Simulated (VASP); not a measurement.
# HfN (I4/mmm) in VASP: further runs, part 2 of 2

VASP 6.6.1. Earlier steps stand in the parts before.

## 4. Single point, PBE

INCAR reads:

```
SYSTEM = HfN
PREC = Accurate
ENCUT = 520
EDIFF = 1E-7
ISMEAR = 0
SIGMA = 0.1
LREAL = .False.
LASPH = .True.
NELM = 100
ALGO = Normal
ISIF = 2
LWAVE = .False.
LCHARG = .False.
GGA = PE
NBANDS = 14
```

KPOINTS reads:

```
regular mesh
0
Gamma
  20 20 20
  0 0 0
```

POSCAR reads:

```
HfN
1.0
    0.0000000000      2.3847521867      2.0270393587
    2.3847521867      0.0000000000      2.0270393587
    2.3847521867      2.3847521867      0.0000000000
Hf N
1 1
Direct
    0.0000000000      0.0000000000      0.0000000000
    0.5000000000      0.5000000000      0.5000000000
```

Potentials or basis: VASP PAW PBE potentials, release 64 (Hf_pv, N).

Run with:

```sh
> cat potpaw_PBE.64/Hf_pv/POTCAR potpaw_PBE.64/N/POTCAR > POTCAR
> mpirun -np 1 vasp_std > vasp.out
```

OUTCAR:

```text
SYSTEM = HfN
   PREC = Accurate
   ENCUT = 520
   EDIFF = 1E-7
   ISMEAR = 0
   LREAL = .False.
   LASPH = .True.
   NELM = 100
   ISIF = 2
   GGA = PE

 ion  position               nearest neighbor table
   1  0.000  0.000  0.000-   2 2.03   2 2.03   2 2.38   2 2.38   2 2.38   2 2.38
   2  0.500  0.500  0.500-   1 2.03   1 2.03   1 2.38   1 2.38   1 2.38   1 2.38

  LATTYP: Found a body centered tetragonal cell.
 ALAT       =     3.3725488853
 C/A-ratio  =     1.2020815280

  Lattice vectors:

 A1 = (   0.0000000000,  -2.3847521867,  -2.0270393587)
 A2 = (   0.0000000000,   2.3847521867,  -2.0270393587)
 A3 = (   2.3847521867,   0.0000000000,   2.0270393587)

Analysis of symmetry for initial positions (statically):
=====================================================================
 Subroutine PRICEL returns:
 Original cell was already a primitive cell.

 Routine SETGRP: Setting up the symmetry group for a
 body centered tetragonal supercell.

 Subroutine GETGRP returns: Found 16 space group operations
 (whereof 16 operations were pure point group operations)
 out of a pool of 16 trial point group operations.

The static configuration has the point symmetry D_4h.

[... 177 lines left out ...]
      9       7.6584      2.00000
     10       7.7980      2.00000
     11       9.1699      0.00000
     12       9.3676      0.00000
     13      14.6014      0.00000
     14      18.2548      0.00000
[... 377 lines left out ...]
      1     -23.4943      2.00000
      2     -22.8410      2.00000
      3     -22.6928      2.00000
      4      -7.0231      2.00000
      5       0.4363      2.00000
      6       2.2887      2.00000
      7       2.8550      2.00000
      8      10.1261      0.00000
      9      11.1916      0.00000
     10      11.2680      0.00000
     11      13.2444      0.00000
     12      14.4895      0.00000
     13      17.3856      0.00000
     14      20.7070      0.00000

 [... further k-points ...]

------------------------ aborting loop because EDIFF is reached ----------------------------------------

  FORCE on cell =-STRESS in cart. coord.  units (eV):
  Direction    XX          YY          ZZ          XY          YZ          ZX
  --------------------------------------------------------------------------------------
  -------------------------------------------------------------------------------------
  Total       -2.0844918     -2.0844918     13.8096180      0.0000000      0.0000000      0.0000000
  in kB     -144.8545290   -144.8545290    959.6515307      0.0000000      0.0000000      0.0000000
  external PRESSURE =     223.3141576 kB  Pullay stress =       0.0000000 kB

 VOLUME and BASIS-vectors are now :
 -----------------------------------------------------------------------------
  energy-cutoff  :      520.00
  volume of cell :       23.06
      direct lattice vectors                 reciprocal lattice vectors
     0.000000000  2.384752187  2.027039359    -0.209665391  0.209665391  0.246665166
     2.384752187  0.000000000  2.027039359     0.209665391 -0.209665391  0.246665166
     2.384752187  2.384752187  0.000000000     0.209665391  0.209665391 -0.246665166

 POSITION                                       TOTAL-FORCE (eV/Angst)
 -----------------------------------------------------------------------------------
      0.00000      0.00000      0.00000        -0.000000      0.000000      0.000000
      2.38475      2.38475      2.02704         0.000000     -0.000000      0.000000
 -----------------------------------------------------------------------------------
    total drift:                                0.000000     -0.000000     -0.000000

  FREE ENERGIE OF THE ION-ELECTRON SYSTEM (eV)
  ---------------------------------------------------
  free  energy   TOTEN  =       -20.9785005225 eV

  energy  without entropy=      -20.9754957476  energy(sigma->0) =      -20.97699814
```

OSZICAR:

```text
N       E                     dE             d eps       ncg     rms          rms(c)
DAV:   1     0.400055318463E+02    0.40006E+02   -0.78228E+03 17972   0.101E+03
DAV:   2    -0.221816790063E+02   -0.62187E+02   -0.57937E+02 23468   0.238E+02
DAV:   3    -0.241973959122E+02   -0.20157E+01   -0.20055E+01 21228   0.354E+01
DAV:   4    -0.242051487717E+02   -0.77529E-02   -0.77511E-02 21680   0.252E+00
DAV:   5    -0.242052007787E+02   -0.52007E-04   -0.52007E-04 21362   0.176E-01    0.586E+01
DAV:   6    -0.210609761260E+02    0.31442E+01   -0.92643E+00 21506   0.231E+01    0.481E+01
DAV:   7    -0.210033505992E+02    0.57626E-01   -0.61649E-01 21074   0.618E+00    0.286E+01
DAV:   8    -0.209843774412E+02    0.18973E-01   -0.88696E-02 23054   0.260E+00    0.543E+00
DAV:   9    -0.209787732251E+02    0.56042E-02   -0.19796E-02 20810   0.105E+00    0.155E+00
DAV:  10    -0.209785008989E+02    0.27233E-03   -0.14465E-03 22400   0.348E-01    0.110E-01
DAV:  11    -0.209785003652E+02    0.53371E-06   -0.68407E-05 21086   0.806E-02    0.380E-02
DAV:  12    -0.209785003325E+02    0.32672E-07   -0.32730E-06 23340   0.166E-02    0.286E-02
DAV:  13    -0.209785005126E+02   -0.18012E-06   -0.23979E-07 20872   0.445E-03    0.367E-03
DAV:  14    -0.209785005225E+02   -0.98378E-08   -0.25050E-08 13972   0.158E-03
   1 F= -.20978501E+02 E0= -.20976998E+02  d E =-.300477E-02
```

It took 2.6 min on 1 thread of Intel Xeon Platinum 8259CL at 2.50GHz (Skylake/Cascade Lake), shared host; peak memory 0.33 GiB.

What came out:

* Free energy: -20.9785 eV
* Pressure: 22.3 GPa
* Band gap on the k mesh: zero (an odd number of electrons rules out a gap without spin polarisation)

Stress tensor (GPa, compression positive):
```
-14.49   0.00   0.00
  0.00 -14.49   0.00
  0.00   0.00  95.97
```

Caveat: the stress differs along the axes, from -14 to 96 GPa; spin-orbit coupling is left out, which moves the levels of the heavy elements; an odd number of electrons without spin polarisation forces a metal; a magnetic or distorted state may lie lower.

## 5. Single point, PBE

INCAR reads:

```
ALGO = Normal ; EDIFF = 1E-6
ENCUT = 520 ; GGA = PE
ISIF = 2 ; ISMEAR = 0
LASPH = True ; LCHARG = True
LELF = True ; LREAL = False
LVHAR = True ; LWAVE = False
NBANDS = 14 ; NELM = 100
PREC = Accurate ; SIGMA = 0.1
```

KPOINTS reads:

```
k-points
0
Gamma
  20 20 20
```

POSCAR reads:

```
HfN
1.0
    0.0000000000      2.1258003892      2.5509604671
    2.1258003892      0.0000000000      2.5509604671
    2.1258003892      2.1258003892      0.0000000000
Hf N
1 1
Direct
    0.0000000000      0.0000000000      0.0000000000
    0.5000000000      0.5000000000      0.5000000000
```

Run with:

```sh
> cat potpaw_PBE.64/Hf_pv/POTCAR potpaw_PBE.64/N/POTCAR > POTCAR
> mpirun -np 1 vasp_std > vasp.out
```

It took 3.1 min on 1 thread of Intel Xeon Platinum 8259CL at 2.50GHz (Skylake/Cascade Lake), shared host; peak memory 0.33 GiB.

It converged, with:

```
Free energy            : -21.1124 eV
Pressure               : 23.6 GPa
Band gap on the k mesh : zero (an odd number of electrons rules out a gap without spin polarisation)
```

Stress tensor (GPa, compression positive):
```
 44.69   0.00   0.00
  0.00  44.69   0.00
  0.00   0.00 -18.46
```

Levels at points of the mesh, in eV from the Fermi level:
| k point | band 6 | band 7 | band 8 | band 9 | band 10 | band 11 |
| --- | --- | --- | --- | --- | --- | --- |
| (0.00, 0.00, 0.00) | -2.69 | -2.69 | -1.53 | -1.50 | 0.67 | 0.67 |
| (0.50, 0.00, 0.00) | -6.49 | -6.31 | 3.63 | 3.70 | 4.10 | 4.71 |
| (0.50, 0.50, 0.00) | -3.49 | -3.08 | -3.08 | 4.38 | 5.38 | 5.38 |
| (0.50, 0.00, 0.50) | -4.06 | -3.68 | -3.41 | 2.80 | 3.89 | 7.08 |

Caveat: the stress differs along the axes, from -18 to 45 GPa; spin-orbit coupling is left out, which moves the levels of the heavy elements; an odd number of electrons without spin polarisation forces a metal; a magnetic or distorted state may lie lower.

## 6. Single point, PBE

INCAR reads:

```
SYSTEM = HfN
  ALGO = Normal
  EDIFF = 1E-7
  ENCUT = 520
  GGA = PE
  ISIF = 2
  ISMEAR = 0
  LASPH = .True.
  LCHARG = .False.
  LREAL = .False.
  LWAVE = .False.
  NBANDS = 14
  NELM = 60
  PREC = Accurate
  SIGMA = 0.1
```

KPOINTS reads:

```
k-points
0
Gamma
  20 20 20
  0 0 0
```

POSCAR reads:

```
HfN
1.0
    0.0000000000      2.4540572876      1.9141646843
    2.4540572876      0.0000000000      1.9141646843
    2.4540572876      2.4540572876      0.0000000000
Hf N
1 1
Direct
    0.0000000000      0.0000000000      0.0000000000
    0.5000000000      0.5000000000      0.5000000000
```

Potentials or basis: VASP PAW PBE potentials, release 64 (Hf_pv, N).

Run with:

```sh
> cat potpaw_PBE.64/Hf_pv/POTCAR potpaw_PBE.64/N/POTCAR > POTCAR
> mpirun -np 1 vasp_std > vasp.out
```

OUTCAR:

```text
SYSTEM = HfN
   EDIFF = 1E-7
   ENCUT = 520
   GGA = PE
   ISIF = 2
   ISMEAR = 0
   LASPH = .True.
   LREAL = .False.
   NELM = 60
   PREC = Accurate

 ion  position               nearest neighbor table
   1  0.000  0.000  0.000-   2 1.91   2 1.91   2 2.45   2 2.45   2 2.45   2 2.45
   2  0.500  0.500  0.500-   1 1.91   1 1.91   1 2.45   1 2.45   1 2.45   1 2.45

  LATTYP: Found a body centered tetragonal cell.
 ALAT       =     3.4705610990
 C/A-ratio  =     1.1030865786

  Lattice vectors:

 A1 = (   0.0000000000,  -2.4540572876,  -1.9141646843)
 A2 = (   0.0000000000,   2.4540572876,  -1.9141646843)
 A3 = (   2.4540572876,   0.0000000000,   1.9141646843)

Analysis of symmetry for initial positions (statically):
=====================================================================
 Subroutine PRICEL returns:
 Original cell was already a primitive cell.

 Routine SETGRP: Setting up the symmetry group for a
 body centered tetragonal supercell.

 Subroutine GETGRP returns: Found 16 space group operations
 (whereof 16 operations were pure point group operations)
 out of a pool of 16 trial point group operations.

The static configuration has the point symmetry D_4h.

[... 177 lines left out ...]
      9       7.6330      2.00000
     10       7.6330      2.00000
     11       8.5727      0.01018
     12      10.1486      0.00000
     13      17.3547      0.00000
     14      18.6839      0.00000
[... 377 lines left out ...]
      1     -23.4860      2.00000
      2     -22.7470      2.00000
      3     -22.6297      2.00000
      4      -6.9495      2.00000
      5       0.4453      2.00000
      6       2.0489      2.00000
      7       2.9491      2.00000
      8      10.3323      0.00000
      9      10.9602      0.00000
     10      11.6808      0.00000
     11      12.8207      0.00000
     12      13.7158      0.00000
     13      17.4093      0.00000
     14      21.0539      0.00000

 [... further k-points ...]

------------------------ aborting loop because EDIFF is reached ----------------------------------------

  FORCE on cell =-STRESS in cart. coord.  units (eV):
  Direction    XX          YY          ZZ          XY          YZ          ZX
  --------------------------------------------------------------------------------------
  -------------------------------------------------------------------------------------
  Total       -2.0866363     -2.0866363     26.2161333      0.0000000     -0.0000000     -0.0000000
  in kB     -145.0035563   -145.0035563   1821.7992955      0.0000000     -0.0000000     -0.0000000
  external PRESSURE =     510.5973943 kB  Pullay stress =       0.0000000 kB

 VOLUME and BASIS-vectors are now :
 -----------------------------------------------------------------------------
  energy-cutoff  :      520.00
  volume of cell :       23.06
      direct lattice vectors                 reciprocal lattice vectors
     0.000000000  2.454057288  1.914164684    -0.203744225  0.203744225  0.261210545
     2.454057288  0.000000000  1.914164684     0.203744225 -0.203744225  0.261210545
     2.454057288  2.454057288  0.000000000     0.203744225  0.203744225 -0.261210545

 POSITION                                       TOTAL-FORCE (eV/Angst)
 -----------------------------------------------------------------------------------
      0.00000      0.00000      0.00000         0.000000      0.000000      0.000000
      2.45406      2.45406      1.91416        -0.000000     -0.000000     -0.000000
 -----------------------------------------------------------------------------------
    total drift:                                0.000000     -0.000000     -0.000000

  FREE ENERGIE OF THE ION-ELECTRON SYSTEM (eV)
  ---------------------------------------------------
  free  energy   TOTEN  =       -19.7266683889 eV

  energy  without entropy=      -19.7233468191  energy(sigma->0) =      -19.72500760
```

stdout:

```text
POSCAR found type information on POSCAR HfN
 POSCAR found :  2 types and       2 ions
 scaLAPACK will be used
 LDA part: xc-table for (Slater+PW92), standard interpolation
 POSCAR, INCAR and KPOINTS ok, starting setup
 FFT: planning ... GRIDC
 FFT: planning ... GRID_SOFT
 FFT: planning ... GRID
 WAVECAR not read
 entering main loop
```

It took 2.3 min on 1 thread of Intel Xeon Platinum 8259CL at 2.50GHz (Skylake/Cascade Lake), shared host; peak memory 0.33 GiB.

What came out:

| Item | Value |
| --- | --- |
| Free energy | -19.7267 eV |
| Pressure | 51.1 GPa |
| Band gap on the k mesh | zero (an odd number of electrons rules out a gap without spin polarisation) |

Stress tensor (GPa, compression positive):
```
-14.50   0.00   0.00
  0.00 -14.50   0.00
  0.00   0.00 182.18
```

Caveat: the stress differs along the axes, from -15 to 182 GPa; spin-orbit coupling is left out, which moves the levels of the heavy elements; an odd number of electrons without spin polarisation forces a metal; a magnetic or distorted state may lie lower.

## 7. Summary

| cell | gap on the mesh (eV) | pressure (GPa) |
| --- | --- | --- |
| a = 3.106, b = 3.106, c = 3.586 Å, angles 54.7, 54.7, 70.5°, 2 atoms | none | 97.1 |
| a = 3.486, b = 3.486, c = 2.846 Å, angles 65.9, 65.9, 48.2°, 2 atoms | none | 69.2 |
| a = 3.130, b = 3.130, c = 3.373 Å, angles 57.4, 57.4, 65.2°, 2 atoms | none | 22.3 |
| a = 3.321, b = 3.321, c = 3.006 Å, angles 63.1, 63.1, 53.8°, 2 atoms | none | 23.6 |
| a = 3.112, b = 3.112, c = 3.471 Å, angles 56.1, 56.1, 67.8°, 2 atoms | none | 51.1 |

Alike in all rows: task single point; level PBE; potentials or basis VASP PAW PBE potentials, release 64 (Hf_pv, N); no spin polarisation; k mesh 20 × 20 × 20; cutoff (eV) 520; smearing gaussian 0.1 eV.

Caveats: spin-orbit coupling is left out, which moves the levels of the heavy elements; an odd number of electrons without spin polarisation forces a metal; a magnetic or distorted state may lie lower; the stress differs along the axes, from -10 to 312 GPa (at least some runs); the stress differs along the axes, from -10 to 109 GPa (at least some runs); the stress differs along the axes, from -14 to 96 GPa (at least some runs); the stress differs along the axes, from -18 to 45 GPa (at least some runs).

Total energies depend on the potentials used, so only differences within one code and one set of settings carry meaning.
